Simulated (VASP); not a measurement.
# C in VASP: single point with r2SCAN+rVV10

Aim: the single point of C with r2SCAN+rVV10.

All numbers are computed with VASP 6.6.1; they aren't measurements. Logs are shortened: lines on timing, memory, paths and dates and some standing lists are left out, and cuts for length are marked.

**1. The cell of the first run**

The cell holds a sheet with vacuum, 2 atoms: a = 2.455 Å, b = 2.455 Å, c = 23.800 Å, α = 90.00°, β = 90.00°, γ = 120.00°.

**2. Single point, r2SCAN+rVV10**

Input file POSCAR:

```
C
1.0
    2.4551590427      0.0000000000      0.0000000000
   -1.2275795213      2.1262301013      0.0000000000
    0.0000000000      0.0000000000     23.8000000000
C
2
Direct
    0.3333333333      0.6666666667      0.2941176471
    0.6666666667      0.3333333333      0.2941176471
```

Input file INCAR.step1:

```
SYSTEM = C
PREC = Accurate
ENCUT = 580
ISMEAR = 0
SIGMA = 0.03
LREAL = .FALSE.
LASPH = .TRUE.
NELM = 120
LDIPOL = .TRUE.
IDIPOL = 3
DIPOL = 0.5 0.5 0.294
NBANDS = 11
GGA = PE
ALGO = Normal
EDIFF = 1E-5
LWAVE = .TRUE.
LCHARG = .FALSE.
GGA_COMPAT = .FALSE.
NELMDL = -8
```

Input file INCAR.step2:

```
SYSTEM = C
PREC = Accurate
ENCUT = 580
EDIFF = 1E-6
ISMEAR = 0
SIGMA = 0.03
LREAL = .FALSE.
LASPH = .TRUE.
NELM = 120
ALGO = Normal
ISIF = 2
LWAVE = .FALSE.
LCHARG = .FALSE.
LDIPOL = .TRUE.
IDIPOL = 3
DIPOL = 0.5 0.5 0.294
METAGGA = R2SCAN
LMIXTAU = .TRUE.
LUSE_VDW = .TRUE.
IVDW_NL = 2
BPARAM = 11.95
CPARAM = 0.0093
NBANDS = 11
ISTART = 1
GGA_COMPAT = .FALSE.
```

Input file KPOINTS:

```
regular mesh
0
G
  18 18 1
  0 0 0
```

Potentials or basis: VASP PAW PBE potentials, release 64 (C).

Run with:

```sh
> cat potpaw_PBE.64/C/POTCAR > POTCAR
> cp INCAR.step1 INCAR
> mpirun -np 1 vasp_std > vasp.out
> cp INCAR.step2 INCAR
> mpirun -np 1 vasp_std > vasp.out
```

OUTCAR:

```text
SYSTEM = C
   PREC = Accurate
   ENCUT = 580
   EDIFF = 1E-6
   ISMEAR = 0
   LREAL = .FALSE.
   LASPH = .TRUE.
   NELM = 120
   ISIF = 2
   METAGGA = R2SCAN
   IVDW_NL = 2
   BPARAM = 11.95
   ISTART = 1

 ion  position               nearest neighbor table
   1  0.333  0.667  0.294-   2 1.42   2 1.42   2 1.42
   2  0.667  0.333  0.294-   1 1.42   1 1.42   1 1.42

  LATTYP: Found a hexagonal cell.
 ALAT       =     2.4551590427
 C/A-ratio  =     9.6938730184

  Lattice vectors:

 A1 = (   2.4551590427,   0.0000000000,   0.0000000000)
 A2 = (  -1.2275795213,   2.1262301013,   0.0000000000)
 A3 = (   0.0000000000,   0.0000000000,  23.8000000000)

Analysis of symmetry for initial positions (statically):
=====================================================================
 Subroutine PRICEL returns:
 Original cell was already a primitive cell.

 Routine SETGRP: Setting up the symmetry group for a
 hexagonal supercell.

 Subroutine GETGRP returns: Found 24 space group operations
 (whereof 12 operations were pure point group operations)
 out of a pool of 24 trial point group operations.

The static configuration has the point symmetry C_6v.
 The point group associated with its full space group is D_6h.

Analysis of symmetry for dynamics (positions and initial velocities):
=====================================================================
 Subroutine PRICEL returns:
 Original cell was already a primitive cell.

 Routine SETGRP: Setting up the symmetry group for a
 hexagonal supercell.

 Subroutine GETGRP returns: Found 24 space group operations
 (whereof 12 operations were pure point group operations)
 out of a pool of 24 trial point group operations.

The dynamic configuration has the point symmetry C_6v.
 The point group associated with its full space group is D_6h.

 Subroutine INISYM returns: Found 24 space group operations
 (whereof 12 operations are pure point group operations),
 and found     1 'primitive' translations

----------------------------------------------------------------------------------------

                                     Primitive cell

  volume of cell :     124.2415

  direct lattice vectors                    reciprocal lattice vectors
     2.455159043  0.000000000  0.000000000     0.407305589  0.235157991  0.000000000
    -1.227579521  2.126230101  0.000000000     0.000000000  0.470315983  0.000000000
     0.000000000  0.000000000 23.800000000     0.000000000  0.000000000  0.042016807

  length of vectors
     2.455159043  2.455159043 23.800000000     0.470315983  0.470315983  0.042016807

  position of ions in fractional coordinates (direct lattice)
     0.333333333  0.666666667  0.294117647
     0.666666667  0.333333333  0.294117647

  ion indices of the primitive-cell ions
   primitive index   ion index
                 1           1
                 2           2

----------------------------------------------------------------------------------------

 KPOINTS: regular mesh

Automatic generation of k-mesh.
 Grid dimensions read from file:
 generate k-points for:   18   18    1

 Generating k-lattice:

  Cartesian coordinates                     Fractional coordinates (reciprocal lattice)
     0.022628088  0.013064333  0.000000000     0.055555556  0.000000000  0.000000000
     0.000000000  0.026128666  0.000000000     0.000000000  0.055555556  0.000000000
     0.000000000  0.000000000  0.042016807     0.000000000  0.000000000  1.000000000

  Length of vectors
     0.026128666  0.026128666  0.042016807

  Shift w.r.t. Gamma in fractional coordinates (k-lattice)
     0.000000000  0.000000000  0.000000000

 Subroutine IBZKPT returns following result:
 ===========================================

 Found     37 irreducible k-points:

 Following reciprocal coordinates:
            Coordinates               Weight
  0.000000  0.000000  0.000000      1.000000
  0.055556 -0.000000  0.000000      6.000000
  0.111111 -0.000000  0.000000      6.000000
  0.166667  0.000000  0.000000      6.000000
  0.222222  0.000000  0.000000      6.000000
  0.277778  0.000000  0.000000      6.000000
[... 16 lines left out ...]
  0.333333  0.111111  0.000000     12.000000
  0.388889  0.111111  0.000000     12.000000
 [... further k-points ...]
   k-points           NKPTS =     37   k-points in BZ     NKDIM =     37   number of bands    NBANDS=     11
   number of dos      NEDOS =    301   number of ions     NIONS =      2
   total plane-waves  NPLWV =  76800
   dimension x,y,z NGX =    20 NGY =   20 NGZ =  192
   dimension x,y,z NGXF=    40 NGYF=   40 NGZF=  384
   ions per type =               2
   NGX,Y,Z   is equivalent  to a cutoff of  13.54, 13.54, 13.41 a.u.
   NGXF,Y,Z  is equivalent  to a cutoff of  27.09, 27.09, 26.82 a.u.
 SYSTEM =  C
   PREC   = accura    normal or accurate (medium, high low for compatibility)
   ISTART =      1    job   : 0-new  1-cont  2-samecut
   ICHARG =      0    charge: 1-file 2-atom 10-const
   ISPIN  =      1    spin polarized calculation?
   LNONCOLLINEAR =      F non collinear calculations
   LSORBIT =      F    spin-orbit coupling
   LASPH  =      T    aspherical Exc in radial PAW
   ENCUT  =  580.0 eV  42.63 Ry    6.53 a.u.   4.82  4.82 46.74*2*pi/ulx,y,z
   NELM   =    120;   NELMIN=  2; NELMDL=  0     # of ELM steps
   EDIFF  = 0.1E-05   stopping-criterion for ELM
   LREAL  =      F    real-space projection
   EDIFFG = 0.1E-04   stopping-criterion for IOM
   NSW    =      0    number of steps for IOM
   IBRION =     -1    ionic relax: 0-MD 1-quasi-New 2-CG
   NFREE  =      0    steps in history (QN), initial steepest desc. (CG)
   ISIF   =      2    stress and relaxation
   ISYM   =      2    0-nonsym 1-usesym 2-fastsym
   POTIM  = 0.5000    time-step for ionic-motion
   TEBEG  =    0.0;   TEEND  =   0.0 temperature during run
   PSTRESS=    0.0 pullay stress
   NELECT =       8.0000    total number of electrons
   NUPDOWN=      -1.0000    fix difference up-down
   EMIN   =  10.00;   EMAX   =-10.00  energy-range for DOS
   EFERMI =   0.00;   METHOD = LEGACY
   ISMEAR =     0;   SIGMA  =   0.03  broadening in eV -4-tet -1-fermi 0-gaus
   EFERMI_NEDOS =   21; number of points for ismear=-14 and -15
   IALGO  =     38    algorithm
   IMIX   =      4    mixing-type and parameters
     AMIX     =   0.40;   BMIX     =  1.00
     AMIX_MAG =   1.60;   BMIX_MAG =  1.00
  volume/ion in A,a.u.               =      62.12       419.21
  Fermi-wavevector in a.u.,A,eV,Ry     =   0.656169  1.239980  5.858098  0.430558
  Thomas-Fermi vector in A             =   1.727276
   LORBIT       =      0    0 simple, 1 ext, 2 COOP (PROOUT), +10 PAW based schemes
   METAGGA = R2SCAN    functional components
   LHFCALC =     F    Hartree Fock is set to
   AEXX    =    0.0000 exact exchange contribution
   IVDW_NL    =     2    kernel type
   BPARAM     =11.9500
   IVDW    =     0    specifies the selected vdW correction
   LEPSILON=     F    determine dielectric tensor
   LRPA    =     F    only Hartree local field effects (RPA)
 non-spin polarized calculation
 Gauss-broadening in eV      SIGMA  =   0.03
  energy-cutoff  :      580.00
  volume of cell :      124.24
 maximum number of plane-waves:      3981
 NGX is ok and might be reduce to    20

 dipolmoment           0.000000      0.000000      0.000005 electrons x Angstroem

 number of electron       7.9999999 magnetization

 dipolmoment           0.000000      0.000000     -0.000006 electrons x Angstroem

 Free energy of the ion-electron system (eV)
  ---------------------------------------------------
  ext. energy  EPLUGINS =         0.00000000
  ---------------------------------------------------
  free energy    TOTEN  =       -19.59809120 eV

  energy without entropy =      -19.59788224  energy(sigma->0) =      -19.59798672

 E-fermi :  -2.9933     XC(G=0):  -1.8231

 val. band max:       -2.9932961430   @ k =   0.3333   0.3333   0.0000
 cond. band min:      -2.9932955850   @ k =   0.3333   0.3333   0.0000
 fundamental gap:      0.0000005580
 Fermi energy:        -2.9932958641

 k-point     1 :       0.0000    0.0000    0.0000
  band No.  band energies     occupation
      1     -23.8714      2.00000
      2     -11.1531      2.00000
      3      -6.2260      2.00000
      4      -6.2260      2.00000
      5       0.5719      0.00000
      6       1.3140      0.00000
      7       1.4067      0.00000
      8       2.0909      0.00000
      9       2.3807      0.00000
     10       3.5558      0.00000
     11       3.9834      0.00000

 k-point     2 :       0.0556   -0.0000    0.0000
  band No.  band energies     occupation
      1     -23.7937      2.00000
      2     -11.0602      2.00000
      3      -6.5488      2.00000
      4      -6.3946      2.00000
      5       0.6729      0.00000
      6       1.4159      0.00000
      7       1.5093      0.00000
      8       2.1929      0.00000
      9       2.4827      0.00000
     10       3.6574      0.00000
     11       4.0844      0.00000

 k-point     3 :       0.1111   -0.0000    0.0000
  band No.  band energies     occupation
      1     -23.5611      2.00000
      2     -10.7826      2.00000
      3      -7.4330      2.00000
      4      -6.8417      2.00000
      5       0.9760      0.00000
      6       1.7213      0.00000
      7       1.8171      0.00000
      8       2.4988      0.00000
      9       2.7889      0.00000
     10       3.9620      0.00000
     11       4.3874      0.00000
[... 267 lines left out ...]
 k-point    23 :       0.3333    0.1111    0.0000
  band No.  band energies     occupation
      1     -19.9428      2.00000
      2     -14.6819      2.00000
      3     -10.4829      2.00000
      4      -6.6776      2.00000
      5       0.5882      0.00000
      6       5.7863      0.00000
      7       6.2886      0.00000
      8       6.5749      0.00000
      9       6.7426      0.00000
     10       7.3669      0.00000
     11       7.6944      0.00000

 k-point    24 :       0.3889    0.1111    0.0000
  band No.  band energies     occupation
      1     -18.8966      2.00000
      2     -16.0481      2.00000
      3     -10.7224      2.00000
      4      -5.7179      2.00000
      5      -0.6950      0.00000
      6       6.1352      0.00000
      7       7.3157      0.00000
      8       8.0493      0.00000
      9       8.2790      0.00000
     10       8.8590      0.00000
     11       9.2169      0.00000

 [... further k-points ...]

------------------------ aborting loop because EDIFF is reached ----------------------------------------

 vacuum level on the upper side and lower side of the slab       (xc-potential included)        -0.057        -0.078

  FORCE on cell =-STRESS in cart. coord.  units (eV):
  Direction    XX          YY          ZZ          XY          YZ          ZX
  --------------------------------------------------------------------------------------
  -------------------------------------------------------------------------------------
  Total        0.0839616      0.0839616     -0.0385012      0.0000000      0.0000000      0.0000000
  in kB        1.0827405      1.0827405     -0.4964990      0.0000000      0.0000000      0.0000000
  external PRESSURE =       0.5563273 kB  Pullay stress =       0.0000000 kB

 VOLUME and BASIS-vectors are now :
 -----------------------------------------------------------------------------
  energy-cutoff  :      580.00
  volume of cell :      124.24
      direct lattice vectors                 reciprocal lattice vectors
     2.455159043  0.000000000  0.000000000     0.407305589  0.235157991  0.000000000
    -1.227579521  2.126230101  0.000000000     0.000000000  0.470315983  0.000000000
     0.000000000  0.000000000 23.800000000     0.000000000  0.000000000  0.042016807

 POSITION                                       TOTAL-FORCE (eV/Angst)
 -----------------------------------------------------------------------------------
     -0.00000      1.41749      7.00000        -0.000000      0.000000      0.000000
      1.22758      0.70874      7.00000         0.000000     -0.000000      0.000000
 -----------------------------------------------------------------------------------
    total drift:                                0.000000      0.000000     -0.000079

  FREE ENERGIE OF THE ION-ELECTRON SYSTEM (eV)
  ---------------------------------------------------
  free  energy   TOTEN  =       -19.5980911961 eV

  energy  without entropy=      -19.5978822370  energy(sigma->0) =      -19.59798672

 vacuum level on the upper side and lower side of the slab         1.243         1.277
```

Run time: 5 min. Hardware: 1 thread of Intel Xeon (Emerald Rapids), shared host; peak memory 0.57 GiB.

What came out:

| Property | Result |
| --- | --- |
| Free energy | -19.5981 eV |
| Band gap on the k mesh | zero (filled and empty bands touch) |

Levels at points of the mesh, in eV from the Fermi level:
```
           k point  band 1  band 2  band 3  band 4  band 5  band 6  band 7  band 8  band 9
(0.00, 0.00, 0.00)  -20.88   -8.16   -3.23   -3.23    3.57    4.31    4.40    5.08    5.37
(0.50, 0.00, 0.00)  -15.34  -14.12   -6.85   -2.54    1.80    7.77   11.65   11.73   12.40
```

Caveat: the PAW data sets were made with another functional, which shifts forces and pressure a little.
